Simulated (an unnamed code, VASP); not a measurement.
# ScAl2Sb2As in VASP and in the unnamed code

```xyz
6
Lattice="3.2014 -4.6362 0.0000 3.2014 4.6362 0.0000 0.0000 0.0000 5.1443" Properties=species:S:1:pos:R:3 pbc="T T T"
Sc    0.0000    0.0000    2.5721
Al    3.2014   -1.3805    2.5721
Al    3.2014    1.3805    2.5721
Sb    1.6007    2.3181    0.0000
Sb    1.6007   -2.3181    0.0000
As    0.0000    0.0000    0.0000
```

Alike in both runs: functional PBE; k mesh 8 × 8 × 8; occupations gaussian, width 0.1 eV; no spin polarisation.

The unnamed code relaxed the structure, and its values are those at the end. VASP's run is a single point on that final structure, the one shown.

|  | VASP | unnamed code |
| --- | --- | --- |
| version | VASP 6.6.1 | unnamed code |
| potentials or method | VASP PAW PBE potentials, release 64 (Sc_sv, Al, Sb, As) | scalar-relativistic, plane waves, PAW |
| plane-wave cutoff (eV) | 520 | 420 |
| valence electrons in the cell | 32 | 62 |

```tsv
	VASP	unnamed code	unnamed code less VASP
gap on the k mesh at the Fermi level (eV)	none	none	-
pressure (GPa)	0.1	0.0	-0.08
```

A gap of «none» marks a metal or a gap that the smearing closes. The functional is the same, so the differences come from potentials, cutoffs and numerics. VASP's potentials hold 32 valence electrons a cell and the unnamed code's 62, so a difference there can come from the potentials and not from the codes.

Neither program's run includes spin-orbit coupling.

Time and hardware:

|  | VASP | unnamed code |
| --- | --- | --- |
| wall time | not given | 101 s |
| run on | 1 core | 1 thread |
| processor | Intel Xeon 6975P-C (Granite Rapids) | Intel Xeon Gold 6455B (Sapphire Rapids) |
| launch command | `mpirun -np 1 vasp_std > vasp.out` | `dft run input.yaml --threads 1 --pin off --max-ram 2560MiB --backend cpu --events-out ev --progress --plain --runs-dir out` |

Each time is that of a single run on a host shared with other jobs, which can slow it. The unnamed code's time covers its whole relaxation, of 5 steps. The unnamed code was a development build. These times show the scale of the cost.
